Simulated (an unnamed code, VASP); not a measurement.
V3Au: VASP beside the unnamed code

```
CELL_PARAMETERS angstrom
3.87021 0.00000 0.00000
0.00000 3.87021 0.00000
0.00000 0.00000 3.87021
ATOMIC_POSITIONS crystal
V 0.00000 0.50000 0.50000
V 0.50000 0.00000 0.50000
V 0.50000 0.50000 0.00000
Au 0.00000 0.00000 0.00000
```

Alike in both runs: functional r2SCAN; k mesh 12 × 12 × 12; occupations gaussian, width 0.1 eV; collinear spin.

The unnamed code relaxed the structure, and its values are those at the end. VASP's run is a single point on that final structure, the one shown.

|  | VASP | unnamed code |
| --- | --- | --- |
| version | VASP 6.6.1 | unnamed code |
| potentials or method | VASP PAW PBE potentials, release 64 (V_sv, Au) | scalar-relativistic, plane waves, PAW |
| plane-wave cutoff (eV) | 520 | 500 |
| valence electrons in the cell | 50 | 58 |

```csv
,VASP,unnamed code,unnamed code less VASP
gap on the k mesh at the Fermi level (eV),none,none,-
pressure (GPa),0.5,0.0,-0.45
net moment per atom (μB),0.73,0.73,+0.002
size of the moment on the site where the two differ most (μB),0.06,0.10,+0.031
```

VASP's potentials were made for PBE, not for r2SCAN. Site moments also hang on the region over which each program counts them. A gap of «none» marks a metal or a gap that the smearing closes. The functional is the same, so the differences come from potentials, cutoffs and numerics. VASP's potentials hold 50 valence electrons a cell and the unnamed code's 58, so a difference there can come from the potentials and not from the codes.

Spin-orbit coupling is off throughout.

How long it took:

|  | VASP | unnamed code |
| --- | --- | --- |
| wall time | not given | 211 s |
| run on | 1 core | 1 thread |
| processor | virtual AMD Turin | Arm Neoverse V2 |
| launch command | `mpirun -np 1 vasp_std > vasp.out` | `dft run input.yaml --threads 1 --pin off --max-ram 2560MiB --backend cpu --events-out ev --progress --plain --runs-dir out` |

Each run was timed once on a shared host, so it is rough. The unnamed code's time covers its whole relaxation, of 4 steps. The unnamed code was a development build. These times show the scale of the cost.
